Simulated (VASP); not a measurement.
# Pb (Fm-3m) in VASP: elastic constants with PBEsol

Aim: the elastic constants of Pb with PBEsol.

Everything below comes from runs of VASP 6.6.1. Logs are shortened: lines on timing, memory, paths and dates and some standing lists are left out, and cuts for length are marked.

### Step 1. The cell of the first run

It takes space group Fm-3m (No. 225, cubic). The conventional cell has a = 4.902 Å, b = 4.902 Å, c = 4.902 Å, α = 90.00°, β = 90.00°, γ = 90.00°. Within 4.6 Å of Pb (site symmetry m-3m) lie 12 Pb at 3.47 Å.

### Step 2. Elastic constants, PBEsol

INCAR reads:

```
SYSTEM = Pb
ALGO = Normal
EDIFF = 1E-8
ENCUT = 600
GGA = PS
IBRION = 6
ISIF = 3
ISMEAR = -1
LASPH = .True.
LCHARG = .True.
LREAL = .False.
LWAVE = .False.
NBANDS = 13
NELM = 100
NFREE = 2
NSW = 1
POTIM = 0.015
PREC = Accurate
SIGMA = 0.1
```

KPOINTS reads:

```
k-points
0
Gamma
  20 20 20
  0 0 0
```

POSCAR reads:

```
Pb
1.0
    0.0000000000      2.4508916363      2.4508916363
    2.4508916363      0.0000000000      2.4508916363
    2.4508916363      2.4508916363      0.0000000000
Pb
1
Direct
    0.0000000000      0.0000000000      0.0000000000
```

Potentials or basis: VASP PAW PBE potentials, release 64 (Pb_d).

Run with:

```bash
> cat potpaw_PBE.64/Pb_d/POTCAR > POTCAR
> mpirun -np 1 vasp_std > vasp.out
```

OUTCAR:

```text
SYSTEM = Pb
   EDIFF = 1E-8
   ENCUT = 600
   GGA = PS
   IBRION = 6
   ISIF = 3
   ISMEAR = -1
   LASPH = .True.
   LREAL = .False.
   NELM = 100
   NFREE = 2
   NSW = 1
   POTIM = 0.015
   PREC = Accurate

 ion  position               nearest neighbor table
   1  0.000  0.000  0.000-

  LATTYP: Found a face centered cubic cell.
 ALAT       =     4.9017832726

  Lattice vectors:

 A1 = (   0.0000000000,   2.4508916363,   2.4508916363)
 A2 = (   2.4508916363,   0.0000000000,   2.4508916363)
 A3 = (   2.4508916363,   2.4508916363,   0.0000000000)

Analysis of symmetry for initial positions (statically):
=====================================================================
 Subroutine PRICEL returns:
 Original cell was already a primitive cell.

 Routine SETGRP: Setting up the symmetry group for a
 face centered cubic supercell.

 Subroutine GETGRP returns: Found 48 space group operations
 (whereof 48 operations were pure point group operations)
 out of a pool of 48 trial point group operations.

The static configuration has the point symmetry O_h .

Analysis of symmetry for dynamics (positions and initial velocities):
=====================================================================
 Subroutine PRICEL returns:
 Original cell was already a primitive cell.

 Routine SETGRP: Setting up the symmetry group for a
 face centered cubic supercell.

 Subroutine GETGRP returns: Found 48 space group operations
 (whereof 48 operations were pure point group operations)
 out of a pool of 48 trial point group operations.

The dynamic configuration has the point symmetry O_h .

 Subroutine INISYM returns: Found 48 space group operations
 (whereof 48 operations are pure point group operations),
 and found     1 'primitive' translations

----------------------------------------------------------------------------------------

                                     Primitive cell

  volume of cell :      29.4444

  direct lattice vectors                    reciprocal lattice vectors
     0.000000000  2.450891636  2.450891636    -0.204007388  0.204007388  0.204007388
     2.450891636  0.000000000  2.450891636     0.204007388 -0.204007388  0.204007388
     2.450891636  2.450891636  0.000000000     0.204007388  0.204007388 -0.204007388

  length of vectors
     3.466084192  3.466084192  3.466084192     0.353351160  0.353351160  0.353351160

  position of ions in fractional coordinates (direct lattice)
     0.000000000  0.000000000  0.000000000

  ion indices of the primitive-cell ions
   primitive index   ion index
                 1           1

----------------------------------------------------------------------------------------

 KPOINTS: k-points

Automatic generation of k-mesh.
 Grid dimensions read from file:
 generate k-points for:   20   20   20

 Generating k-lattice:

  Cartesian coordinates                     Fractional coordinates (reciprocal lattice)
    -0.010200369  0.010200369  0.010200369     0.050000000  0.000000000  0.000000000
     0.010200369 -0.010200369  0.010200369     0.000000000  0.050000000  0.000000000
     0.010200369  0.010200369 -0.010200369     0.000000000  0.000000000  0.050000000

  Length of vectors
[... 99 lines left out ...]
  ext. energy  EPLUGINS =         0.00000000
  ---------------------------------------------------
  free energy    TOTEN  =        -4.00620097 eV

  energy without entropy =       -3.99001618  energy(sigma->0) =       -3.99810858

------------------------ aborting loop because EDIFF is reached ----------------------------------------

  FORCE on cell =-STRESS in cart. coord.  units (eV):
  Direction    XX          YY          ZZ          XY          YZ          ZX
  --------------------------------------------------------------------------------------
  -------------------------------------------------------------------------------------
  Total        0.1817726      0.1817726      0.1817726     -0.0000000     -0.0000000      0.0000000
  in kB        9.8909177      9.8909177      9.8909177     -0.0000000     -0.0000000      0.0000000
  external PRESSURE =       9.8909177 kB  Pullay stress =       0.0000000 kB
[... 86 lines left out ...]
  FREE ENERGIE OF THE ION-ELECTRON SYSTEM (eV)
  ---------------------------------------------------
  free  energy   TOTEN  =        -4.0022070833 eV

  energy  without entropy=       -3.9862693136  energy(sigma->0) =       -3.99423820

[... ionic steps 4 to 12 ...]

--------------------------------------- Ionic step       13  -------------------------------------------

 number of electron      13.9999999 magnetization

------------------------ aborting loop because EDIFF is reached ----------------------------------------
[... 65 lines left out ...]
--------------------------------------- Ionic step       15  -------------------------------------------

 number of electron      14.0000000 magnetization

 Free energy of the ion-electron system (eV)
  ---------------------------------------------------
  ext. energy  EPLUGINS =         0.00000000
  ---------------------------------------------------
  free energy    TOTEN  =        -4.00620186 eV

  energy without entropy =       -3.99001707  energy(sigma->0) =       -3.99810946

 E-fermi :   7.4740     XC(G=0): -10.4830

 val. band max:        7.4630830479   @ k =  -0.2000   0.3500   0.1500
 cond. band min:       7.4933011536   @ k =  -0.2000   0.2000   0.0500
 fundamental gap:      0.0302181057
 Fermi energy:         7.4740236217

 k-point     1 :       0.0000    0.0000    0.0000
  band No.  band energies     occupation
      1      -9.5756      2.00000
      2      -9.5756      2.00000
      3      -9.5756      2.00000
      4      -9.4207      2.00000
      5      -9.4207      2.00000
      6      -4.5382      2.00000
      7      15.0791      0.00000
      8      15.0791      0.00000
      9      15.0791      0.00000
     10      17.2151      0.00000
     11      19.1266      0.00000
     12      20.1331      0.00000
     13      20.1331      0.00000
[... 354 lines left out ...]
  band No.  band energies     occupation
      1      -9.5997      2.00000
      2      -9.5516      2.00000
      3      -9.5475      2.00000
      4      -9.3264      2.00000
      5      -9.3043      2.00000
      6      -1.9076      2.00000
      7       5.0707      2.00000
      8      12.6309      0.00000
      9      13.6554      0.00000
     10      16.6539      0.00000
     11      17.7129      0.00000
     12      19.0034      0.00000
     13      20.0169      0.00000

 [... further k-points ...]

------------------------ aborting loop because EDIFF is reached ----------------------------------------

  FORCE on cell =-STRESS in cart. coord.  units (eV):
  Direction    XX          YY          ZZ          XY          YZ          ZX
  --------------------------------------------------------------------------------------
  -------------------------------------------------------------------------------------
  Total        0.1816829      0.1816829      0.1816829     -0.0000000      0.0000000     -0.0000000
  in kB        9.8860384      9.8860384      9.8860384     -0.0000000      0.0000000     -0.0000000
  external PRESSURE =       9.8860384 kB  Pullay stress =       0.0000000 kB
[... 16 lines left out ...]
  FREE ENERGIE OF THE ION-ELECTRON SYSTEM (eV)
  ---------------------------------------------------
  free  energy   TOTEN  =        -4.0062018585 eV

  energy  without entropy=       -3.9900170659  energy(sigma->0) =       -3.99810946

 INTERNAL STRAIN TENSORS FROM STRAINED CELLS
 ============================================

 INTERNAL STRAIN TENSOR FOR ION    1 for displacements in x,y,z  (eV/Angst):
          X           Y           Z          XY          YZ          ZX
  --------------------------------------------------------------------------------
  x     0.00000     0.00000     0.00000     0.00000     0.00000     0.00000
  y     0.00000     0.00000    -0.00000     0.00000     0.00000     0.00000
  z    -0.00000     0.00000    -0.00000     0.00000     0.00000     0.00000

 INTERNAL STRAIN TENSORS FROM DISPLACED ATOMS
 ============================================

 INTERNAL STRAIN TENSOR FOR ION    1 for displacements in x,y,z  (eV/Angst):
          X           Y           Z          XY          YZ          ZX
  --------------------------------------------------------------------------------
  x     0.00000     0.00000     0.00000     0.00000     0.00000     0.00000
  y     0.00000     0.00000     0.00000     0.00000     0.00000     0.00000
  z     0.00000     0.00000     0.00000     0.00000     0.00000     0.00000

 Eigenvectors and eigenvalues of the dynamical matrix
 ----------------------------------------------------

   1 f/i=    0.000000 THz     0.000000 2PiTHz    0.000000 cm-1     0.000000 meV
             X         Y         Z           dx          dy          dz
      0.000000  0.000000  0.000000     0.707107   -0.707107    0.000000

   2 f/i=    0.000000 THz     0.000000 2PiTHz    0.000000 cm-1     0.000000 meV
             X         Y         Z           dx          dy          dz
      0.000000  0.000000  0.000000    -0.707107   -0.707107    0.000000

   3 f/i=    0.000000 THz     0.000000 2PiTHz    0.000000 cm-1     0.000000 meV
             X         Y         Z           dx          dy          dz
      0.000000  0.000000  0.000000     0.000000    0.000000    1.000000

--------------------------------------------------------------------------------------------------------

 ELASTIC MODULI CONTR FROM IONIC RELAXATION (kBar)
 Direction    XX          YY          ZZ          XY          YZ          ZX
 --------------------------------------------------------------------------------
 XX           0.0000      0.0000      0.0000      0.0000      0.0000      0.0000
 YY           0.0000      0.0000      0.0000      0.0000      0.0000      0.0000
 ZZ           0.0000      0.0000      0.0000      0.0000      0.0000      0.0000
 XY           0.0000      0.0000      0.0000      0.0000      0.0000      0.0000
 YZ           0.0000      0.0000      0.0000      0.0000      0.0000      0.0000
 ZX           0.0000      0.0000      0.0000      0.0000      0.0000      0.0000
 --------------------------------------------------------------------------------

 TOTAL ELASTIC MODULI (kBar)
 Direction    XX          YY          ZZ          XY          YZ          ZX
 --------------------------------------------------------------------------------
 XX         589.6153    476.1197    476.1197     -0.0000     -0.0000      0.0000
 YY         476.1197    589.6153    476.1197     -0.0000      0.0000     -0.0000
 ZZ         476.1197    476.1197    589.6153      0.0000     -0.0000      0.0000
 XY          -0.0000     -0.0000      0.0000    211.2148      0.0000      0.0000
 YZ          -0.0000      0.0000     -0.0000      0.0000    211.2148      0.0000
 ZX           0.0000     -0.0000      0.0000      0.0000      0.0000    211.2148
 --------------------------------------------------------------------------------
```

Wall time 1.6 h (1 thread of Oxide Virtual Turin-like, shared host); peak memory 1.4 GiB.

What came out:

```
Elastic constants C11, C12, C44 : 60, 49, 21 GPa
Voigt bulk modulus              : 52 GPa
```

Elastic tensor in Voigt notation (GPa, in the Cartesian axes of the cell as first typed):
```
60 49 49  0  0  0
49 60 49  0  0  0
49 49 60  0  0  0
 0  0  0 21  0  0
 0  0  0  0 21  0
 0  0  0  0  0 21
```

Clamped-ion elastic tensor (GPa):
```
60 49 49  0  0  0
49 60 49  0  0  0
49 49 60  0  0  0
 0  0  0 21  0  0
 0  0  0  0 21  0
 0  0  0  0  0 21
```

Note on the elastic constants: the cell is under a pressure of 0.99 GPa, the mean of the first three numbers on OUTCAR's first "in kB" line. With IBRION = 6, VASP's tables follow a convention in which the nine constants of the upper-left block (C11, C12, …, C33) lack the cell's pressure, while stability, moduli and sound speeds follow from the slopes of stress against strain, which include it. So 0.99 GPa was added to those nine, and the others, such as C44, are unchanged. That makes C11 60 GPa in place of 59, and the Voigt bulk modulus 52 GPa in place of 51. The table in the OUTCAR excerpt is as VASP printed it.

Caveat: the PAW data sets were made with another functional, which shifts forces and pressure a little; spin-orbit coupling is left out, which moves the levels of the heavy elements.
